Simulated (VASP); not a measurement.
# MoSeS in VASP: notebook

Aim: see how the results for MoSeS move with the level of theory and the settings. Levels: PBE+D3(BJ), PBE. Tasks: single point.

Program: VASP 6.6.1. These are calculated values, not measurements. Logs are shortened: lines on timing, memory, paths and dates and some standing lists are left out, and cuts for length are marked.

## (1) The cell of the first run

The cell holds a slab with vacuum, 3 atoms: a = 3.217 Å, b = 3.217 Å, c = 32.000 Å, α = 90.00°, β = 90.00°, γ = 120.00°.

## (2) Single point, PBE+D3(BJ)

INCAR

```
ALGO = Normal ; DIPOL = 0.5 0.5 0.500
EDIFF = 1E-6 ; ENCUT = 400
GGA = PE ; GGA_COMPAT = False
IDIPOL = 3 ; ISIF = 2
ISMEAR = 0 ; IVDW = 12
LASPH = True ; LCHARG = False
LDIPOL = True ; LREAL = False
LWAVE = False ; NBANDS = 20
NELM = 120 ; NELMDL = -8
PREC = Accurate ; SIGMA = 0.01
```

KPOINTS

```
k-points
0
Gamma
  12 12 1
```

POSCAR

```
MoSeS
1.0
    3.2171840659      0.0000000000      0.0000000000
   -1.6085920330      2.7861631297      0.0000000000
    0.0000000000      0.0000000000     32.0000000000
Mo S Se
1 1 1
Direct
    0.0000000000      0.0000000000      0.5018304249
    0.3333333333      0.6666666667      0.5497556476
    0.3333333333      0.6666666667      0.4484139275
```

Potentials or basis: VASP PAW PBE potentials, release 64 (Mo_sv, S, Se).

Started as:

```bash
cat potpaw_PBE.64/Mo_sv/POTCAR potpaw_PBE.64/S/POTCAR potpaw_PBE.64/Se/POTCAR > POTCAR
mpirun -np 1 vasp_std > vasp.out
```

OUTCAR:

```text
EDIFF = 1E-6
   ENCUT = 400
   GGA = PE
   ISIF = 2
   ISMEAR = 0
   IVDW = 12
   LASPH = True
   LREAL = False
   NELM = 120
   NELMDL = -8
   PREC = Accurate
 IVDW          = 12

 ion  position               nearest neighbor table
   1  0.000  0.000  0.502-   2 2.41   2 2.41   2 2.41   3 2.52   3 2.52   3 2.52
   2  0.333  0.667  0.550-   1 2.41   1 2.41   1 2.41
   3  0.333  0.667  0.448-   1 2.52   1 2.52   1 2.52

  LATTYP: Found a hexagonal cell.
 ALAT       =     3.2171840659
 C/A-ratio  =     9.9465866250

  Lattice vectors:

 A1 = (   3.2171840659,   0.0000000000,   0.0000000000)
 A2 = (  -1.6085920330,   2.7861631297,   0.0000000000)
 A3 = (   0.0000000000,   0.0000000000,  32.0000000000)

Analysis of symmetry for initial positions (statically):
=====================================================================
 Subroutine PRICEL returns:
 Original cell was already a primitive cell.

 Routine SETGRP: Setting up the symmetry group for a
 hexagonal supercell.

 Subroutine GETGRP returns: Found  6 space group operations
 (whereof  6 operations were pure point group operations)
 out of a pool of 24 trial point group operations.

The static configuration has the point symmetry C_3v.

Analysis of symmetry for dynamics (positions and initial velocities):
=====================================================================
 Subroutine PRICEL returns:
 Original cell was already a primitive cell.

 Routine SETGRP: Setting up the symmetry group for a
 hexagonal supercell.

 Subroutine GETGRP returns: Found  6 space group operations
 (whereof  6 operations were pure point group operations)
 out of a pool of 24 trial point group operations.

The dynamic configuration has the point symmetry C_3v.

 Subroutine INISYM returns: Found  6 space group operations
 (whereof  6 operations are pure point group operations),
 and found     1 'primitive' translations

----------------------------------------------------------------------------------------

                                     Primitive cell

  volume of cell :     286.8352

  direct lattice vectors                    reciprocal lattice vectors
     3.217184066  0.000000000  0.000000000     0.310830832  0.179458265  0.000000000
    -1.608592033  2.786163130  0.000000000     0.000000000  0.358916529  0.000000000
     0.000000000  0.000000000 32.000000000     0.000000000  0.000000000  0.031250000

  length of vectors
     3.217184066  3.217184066 32.000000000     0.358916529  0.358916529  0.031250000

  position of ions in fractional coordinates (direct lattice)
     0.000000000  0.000000000  0.501830425
     0.333333333  0.666666667  0.549755648
     0.333333333  0.666666667  0.448413927

  ion indices of the primitive-cell ions
   primitive index   ion index
                 1           1
                 2           2
                 3           3

----------------------------------------------------------------------------------------

 KPOINTS: k-points

Automatic generation of k-mesh.
 Grid dimensions read from file:
 generate k-points for:   12   12    1

 Generating k-lattice:

  Cartesian coordinates                     Fractional coordinates (reciprocal lattice)
     0.025902569  0.014954855  0.000000000     0.083333333 -0.000000000  0.000000000
     0.000000000  0.029909711  0.000000000     0.000000000  0.083333333  0.000000000
     0.000000000  0.000000000  0.031250000     0.000000000  0.000000000  1.000000000

  Length of vectors
     0.029909711  0.029909711  0.031250000

  Shift w.r.t. Gamma in fractional coordinates (k-lattice)
     0.000000000  0.000000000  0.000000000

 Subroutine IBZKPT returns following result:
 ===========================================

 Found     19 irreducible k-points:

 Following reciprocal coordinates:
            Coordinates               Weight
  0.000000  0.000000  0.000000      1.000000
  0.083333  0.000000  0.000000      6.000000
  0.166667 -0.000000  0.000000      6.000000
  0.250000 -0.000000  0.000000      6.000000
  0.333333 -0.000000  0.000000      6.000000
  0.416667 -0.000000  0.000000      6.000000
[... 11 lines left out ...]
  0.333333  0.250000  0.000000     12.000000
  0.333333  0.333333  0.000000      2.000000
   k-points           NKPTS =     19   k-points in BZ     NKDIM =     19   number of bands    NBANDS=     20
   number of dos      NEDOS =    301   number of ions     NIONS =      3
   total plane-waves  NPLWV = 120960
   dimension x,y,z NGX =    24 NGY =   24 NGZ =  210
   dimension x,y,z NGXF=    48 NGYF=   48 NGZF=  420
   ions per type =               1   1   1
   NGX,Y,Z   is equivalent  to a cutoff of  12.40, 12.40, 10.91 a.u.
   NGXF,Y,Z  is equivalent  to a cutoff of  24.80, 24.80, 21.82 a.u.
 SYSTEM =  unknown system
   PREC   = accura    normal or accurate (medium, high low for compatibility)
   ISTART =      0    job   : 0-new  1-cont  2-samecut
   ICHARG =      2    charge: 1-file 2-atom 10-const
   ISPIN  =      1    spin polarized calculation?
   LNONCOLLINEAR =      F non collinear calculations
   LSORBIT =      F    spin-orbit coupling
   LASPH  =      T    aspherical Exc in radial PAW
   ENCUT  =  400.0 eV  29.40 Ry    5.42 a.u.   5.25  5.25 52.18*2*pi/ulx,y,z
   NELM   =    120;   NELMIN=  2; NELMDL= -8     # of ELM steps
   EDIFF  = 0.1E-05   stopping-criterion for ELM
   LREAL  =      F    real-space projection
   EDIFFG = 0.1E-04   stopping-criterion for IOM
   NSW    =      0    number of steps for IOM
   IBRION =     -1    ionic relax: 0-MD 1-quasi-New 2-CG
   NFREE  =      0    steps in history (QN), initial steepest desc. (CG)
   ISIF   =      2    stress and relaxation
   ISYM   =      2    0-nonsym 1-usesym 2-fastsym
   POTIM  = 0.5000    time-step for ionic-motion
   TEBEG  =    0.0;   TEEND  =   0.0 temperature during run
   PSTRESS=    0.0 pullay stress
   NELECT =      26.0000    total number of electrons
   NUPDOWN=      -1.0000    fix difference up-down
   EMIN   =  10.00;   EMAX   =-10.00  energy-range for DOS
   EFERMI =   0.00;   METHOD = LEGACY
   ISMEAR =     0;   SIGMA  =   0.01  broadening in eV -4-tet -1-fermi 0-gaus
   EFERMI_NEDOS =   21; number of points for ismear=-14 and -15
   IALGO  =     38    algorithm
   IMIX   =      4    mixing-type and parameters
     AMIX     =   0.40;   BMIX     =  1.00
     AMIX_MAG =   1.60;   BMIX_MAG =  1.00
  volume/ion in A,a.u.               =      95.61       645.22
  Fermi-wavevector in a.u.,A,eV,Ry     =   0.735397  1.389699  7.358148  0.540809
  Thomas-Fermi vector in A             =   1.828584
   LORBIT       =      0    0 simple, 1 ext, 2 COOP (PROOUT), +10 PAW based schemes
   GGA     = PE    functional components
   LHFCALC =     F    Hartree Fock is set to
   AEXX    =    0.0000 exact exchange contribution
   IVDW    =    12    specifies the selected vdW correction
   LEPSILON=     F    determine dielectric tensor
   LRPA    =     F    only Hartree local field effects (RPA)
 non-spin polarized calculation
 Gauss-broadening in eV      SIGMA  =   0.01
  energy-cutoff  :      400.00
  volume of cell :      286.84
 maximum number of plane-waves:      5245
 NGX is ok and might be reduce to    24
   NGX = 11   NGY = 11   NGZ =105

 number of electron      26.0000004 magnetization

 dipolmoment           0.000000      0.000000      0.036417 electrons x Angstroem

 Free energy of the ion-electron system (eV)
  ---------------------------------------------------
  ext. energy  EPLUGINS =         0.00000000
  ---------------------------------------------------
  free energy    TOTEN  =       -20.87951068 eV

  energy without entropy =      -20.87951068  energy(sigma->0) =      -20.87951068

 E-fermi :  -3.1124     XC(G=0):  -2.4850

 val. band max:       -3.2195571291   @ k =   0.3333   0.3333   0.0000
 cond. band min:      -1.5463286965   @ k =   0.3333   0.3333   0.0000
 fundamental gap:      1.6732284326
 Fermi energy:        -3.1124286126

 k-point     1 :       0.0000    0.0000    0.0000
  band No.  band energies     occupation
      1     -64.0120      2.00000
      2     -38.1812      2.00000
      3     -37.9620      2.00000
      4     -37.9620      2.00000
      5     -17.5136      2.00000
      6     -16.2057      2.00000
[... 12 lines left out ...]
     19       2.1815      0.00000
     20       2.3257      0.00000

 k-point     2 :       0.0833    0.0000    0.0000
  band No.  band energies     occupation
      1     -64.0098      2.00000
      2     -38.1767      2.00000
      3     -37.9850      2.00000
      4     -37.9673      2.00000
      5     -17.4121      2.00000
      6     -16.1552      2.00000
[... 12 lines left out ...]
     19       2.3288      0.00000
     20       2.4796      0.00000

 k-point     3 :       0.1667   -0.0000    0.0000
  band No.  band energies     occupation
      1     -64.0038      2.00000
      2     -38.1642      2.00000
      3     -38.0470      2.00000
      4     -37.9816      2.00000
      5     -17.1218      2.00000
      6     -16.0114      2.00000
[... 12 lines left out ...]
     19       2.7357      0.00000
     20       2.8773      0.00000

 k-point     4 :       0.2500   -0.0000    0.0000
  band No.  band energies     occupation
      1     -63.9957      2.00000
      2     -38.1472      2.00000
      3     -38.1303      2.00000
      4     -38.0009      2.00000
      5     -16.6868      2.00000
      6     -15.7994      2.00000
[... 314 lines left out ...]
 k-point    18 :       0.3333    0.2500    0.0000
  band No.  band energies     occupation
      1     -63.9764      2.00000
      2     -38.2371      2.00000
      3     -38.1354      2.00000
      4     -38.1065      2.00000
      5     -15.4099      2.00000
      6     -15.1624      2.00000
[... 12 lines left out ...]
     19       4.6965      0.00000
     20       5.7675      0.00000

 k-point    19 :       0.3333    0.3333    0.0000
  band No.  band energies     occupation
      1     -63.9753      2.00000
      2     -38.2122      2.00000
      3     -38.1743      2.00000
      4     -38.1042      2.00000
      5     -15.3299      2.00000
      6     -15.1134      2.00000
[... 12 lines left out ...]
     19       3.9484      0.00000
     20       6.1825      0.00000

------------------------ aborting loop because EDIFF is reached ----------------------------------------

 vacuum level on the upper side and lower side of the slab       (xc-potential included)         0.353        -0.369

 Edisp (eV)   -1.00036

 E8    (eV) :    -0.4470

  FORCE on cell =-STRESS in cart. coord.  units (eV):
  Direction    XX          YY          ZZ          XY          YZ          ZX
  --------------------------------------------------------------------------------------
  -------------------------------------------------------------------------------------
  Total      -0.07516    -0.07516    -0.06787     0.00000     0.00000    -0.00000
  in kB      -0.41981    -0.41981    -0.37912     0.00000     0.00000    -0.00000
  external pressure =       -0.41 kB  Pullay stress =        0.00 kB

 VOLUME and BASIS-vectors are now :
 -----------------------------------------------------------------------------
  energy-cutoff  :      400.00
  volume of cell :      286.84
      direct lattice vectors                 reciprocal lattice vectors
     3.217184066  0.000000000  0.000000000     0.310830832  0.179458265  0.000000000
    -1.608592033  2.786163130  0.000000000     0.000000000  0.358916529  0.000000000
     0.000000000  0.000000000 32.000000000     0.000000000  0.000000000  0.031250000

 POSITION                                       TOTAL-FORCE (eV/Angst)
 -----------------------------------------------------------------------------------
      0.00000      0.00000     16.05857         0.000000     -0.000000      0.044722
     -0.00000      1.85744     17.59218         0.000000     -0.000000     -0.006163
     -0.00000      1.85744     14.34925        -0.000000      0.000000     -0.038559
 -----------------------------------------------------------------------------------
    total drift:                                0.000000     -0.000000      0.001143

  FREE ENERGIE OF THE ION-ELECTRON SYSTEM (eV)
  ---------------------------------------------------
  free  energy   TOTEN  =       -21.8798693799 eV

  energy  without entropy=      -21.8798693799  energy(sigma->0) =      -21.87986938

 vacuum level on the upper side and lower side of the slab         2.746         2.010
```

Run time: 92 s. Hardware: 1 thread of Intel Xeon 8481C, shared host; peak memory 0.36 GiB.

Results:

- Free energy: -21.8799 eV
- Largest force: 0.045 eV/Å
- Band gap on the k mesh: 1.67 eV
- Dispersion energy per atom: -0.333 eV

Forces on the atoms (eV/Å):
```
Mo   0.000  0.000  0.045
S    0.000  0.000 -0.006
Se   0.000  0.000 -0.039
```

## (3) Single point, PBE+D3(BJ)

INCAR

```
SYSTEM = MoSeS
  ALGO = Normal
  DIPOL = 0.5 0.5 0.500
  EDIFF = 1E-6
  ENCUT = 400
  GGA = PE
  GGA_COMPAT = .False.
  IDIPOL = 3
  ISIF = 2
  ISMEAR = 0
  IVDW = 12
  LASPH = .True.
  LCHARG = .False.
  LDIPOL = .True.
  LREAL = .False.
  LWAVE = .False.
  NBANDS = 20
  NELM = 120
  NELMDL = -8
  PREC = Accurate
  SIGMA = 0.02
```

KPOINTS

```
k-points
0
Gamma
  12 12 1
  0 0 0
```

POSCAR

```
MoSeS
1.0
    3.2170572957      0.0000000000      0.0000000000
   -1.6085286479      2.7860533435      0.0000000000
    0.0000000000      0.0000000000     32.0000000000
Mo S Se
1 1 1
Direct
    0.0000000000      0.0000000000      0.5018296482
    0.3333333333      0.6666666667      0.5497601612
    0.3333333333      0.6666666667      0.4484101906
```

Potentials or basis: VASP PAW PBE potentials, release 64 (Mo_sv, S, Se).

Started as:

```bash
cat potpaw_PBE.64/Mo_sv/POTCAR potpaw_PBE.64/S/POTCAR potpaw_PBE.64/Se/POTCAR > POTCAR
mpirun -np 1 vasp_std > vasp.out
```

It took 3 min on 1 thread of Intel Xeon 8481C, shared host; peak memory 0.36 GiB.

It converged, with:

- Free energy: -21.8799 eV
- Largest force: 0.046 eV/Å
- Band gap on the k mesh: 1.67 eV
- Dispersion energy per atom: -0.333 eV

Forces on the atoms (eV/Å):
```
Mo   0.000  0.000  0.046
S    0.000  0.000 -0.008
Se   0.000  0.000 -0.038
```

Levels at points of the mesh, in eV from the valence-band top:
```csv
k point,band 10,band 11,band 12,band 13,band 14,band 15,band 16,band 17
"(0.00, 0.00, 0.00)",-1.99,-1.14,-1.14,-0.09,2.88,2.88,3.23,3.23
"(0.50, 0.00, 0.00)",-2.96,-1.95,-0.68,-0.64,2.19,2.58,3.74,4.25
```

## (4) Single point, PBE

This run uses another cell than the first one.

INCAR

```
PREC     = Accurate       # precision mode
ENCUT    = 400            # plane-wave cutoff, eV
EDIFF    = 1E-6           # SCF threshold, eV
ISMEAR   = 0              # smearing method
SIGMA    = 0.02           # smearing width, eV
LREAL    = False          # projectors in reciprocal space
LASPH    = True           # aspherical terms in the spheres
NELM     = 120            # most SCF steps
ALGO     = Normal         # electronic algorithm
ISIF     = 2              # what is computed and relaxed
LWAVE    = False          # write WAVECAR
LCHARG   = False          # write CHGCAR
LDIPOL   = True         
IDIPOL   = 3            
DIPOL    = 0.5 0.5 0.500
GGA      = PE             # functional
NBANDS   = 20             # bands
GGA_COMPAT= False        
NELMDL   = -8
```

KPOINTS

```
Automatic mesh
0
Gamma
  12 12 1
```

POSCAR

```
MoSeS
1.0
    3.2512649193      0.0000000000      0.0000000000
   -1.6256324597      2.8156780145      0.0000000000
    0.0000000000      0.0000000000     32.0000000000
Mo S Se
1 1 1
Direct
    0.0000000000      0.0000000000      0.5018316009
    0.3333333333      0.6666666667      0.5495839367
    0.3333333333      0.6666666667      0.4485844623
```

Started as:

```bash
cat potpaw_PBE.64/Mo_sv/POTCAR potpaw_PBE.64/S/POTCAR potpaw_PBE.64/Se/POTCAR > POTCAR
mpirun -np 1 vasp_std > vasp.out
```

It took 1.7 min on 1 thread of Intel Xeon 8481C, shared host; peak memory 0.36 GiB.

The run converged. Its results:

```yaml
Free_energy: -20.8906 eV
Largest_force: 0.042 eV/Å
Band_gap_on_the_k_mesh: 1.56 eV (least direct gap 1.57 eV)
```

Forces on the atoms (eV/Å):
```
Mo   0.000  0.000  0.042
S    0.000  0.000 -0.005
Se   0.000  0.000 -0.037
```

Levels at points of the mesh, in eV from the valence-band top:
| k point | band 9 | band 10 | band 11 | band 12 | band 13 | band 14 | band 15 | band 16 | band 17 | band 18 |
| --- | --- | --- | --- | --- | --- | --- | --- | --- | --- | --- |
| (0.00, 0.00, 0.00) | -2.45 | -1.88 | -1.19 | -1.19 | 0.00 | 2.80 | 2.80 | 3.13 | 3.13 | 4.75 |
| (0.50, 0.00, 0.00) | -3.87 | -2.95 | -1.86 | -0.76 | -0.61 | 2.08 | 2.50 | 3.68 | 4.17 | 5.83 |

## (5) Overview

| level | cell | smearing | gap on the mesh (eV) | largest force (eV/Å) |
| --- | --- | --- | --- | --- |
| PBE+D3(BJ) | a = 3.217, b = 3.217, c = 32.000 Å, angles 90.0, 90.0, 120.0°, 3 atoms, atomic positions A | gaussian 0.01 eV | 1.67 | 0.04 |
| PBE+D3(BJ) | a = 3.217, b = 3.217, c = 32.000 Å, angles 90.0, 90.0, 120.0°, 3 atoms, atomic positions A | gaussian 0.02 eV | 1.67 | 0.05 |
| PBE | a = 3.251, b = 3.251, c = 32.000 Å, angles 90.0, 90.0, 120.0°, 3 atoms, atomic positions B | gaussian 0.02 eV | 1.56 | 0.04 |

Alike in all rows: task single point; potentials or basis VASP PAW PBE potentials, release 64 (Mo_sv, S, Se); no spin polarisation; k mesh 12 × 12 × 1; cutoff (eV) 400.

Total energies depend on the potentials used, so only differences within one code and one set of settings carry meaning.
